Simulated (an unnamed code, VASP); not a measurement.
## One calculation of InAs, two programs

```
In As
1.0
     0.00000    3.05459    3.05459
     3.05459    0.00000    3.05459
     3.05459    3.05459    0.00000
In As
1 1
Direct
  0.00000 0.00000 0.00000
  0.25000 0.25000 0.25000
```

Alike in both runs: task single point; functional PBE-based screened hybrid with a share of 0.75 of exact exchange and HFSCREEN = 0.3; k mesh 4 × 4 × 4; occupations fermi-dirac, width 0.02 eV; no spin polarisation.

|  | VASP | unnamed code |
| --- | --- | --- |
| version | VASP 6.6.1 | unnamed code |
| potentials or method | VASP PAW PBE potentials, release 64 (In_d, As) | plane waves |
| plane-wave cutoff (eV) | 520 | 420 |
| valence electrons in the cell | 18 | 28 |

|  | VASP | unnamed code | unnamed code less VASP |
| --- | --- | --- | --- |
| gap on the k mesh at the Fermi level (eV) | 1.72 | 1.73 | +0.015 |
| pressure (GPa) | -3.3 | -2.6 | +0.71 |

VASP's potentials were made for PBE, not for PBE-based screened hybrid. With one functional, cell and mesh, what is left measures potentials, basis and numerics. VASP's potentials hold 18 valence electrons a cell and the unnamed code's 28, so a difference there can come from the potentials and not from the codes. The unnamed code's warnings: stress exchange threshold loose, stress scf threshold loose.

The k mesh is coarse, so the values compare programs but aren't converged.

Time and hardware:

- unnamed code: 22 s of wall time on 4 threads (processor not recorded), started by `dft run input.yaml --threads 4 --pin off --max-ram 3686MiB --backend cpu --events-out ev --progress --plain --runs-dir out`.

Each run was timed once on a host shared with other jobs, which can slow it. A run may also have computed things that aren't shown. The unnamed code was a development build. These times show the scale of the cost.
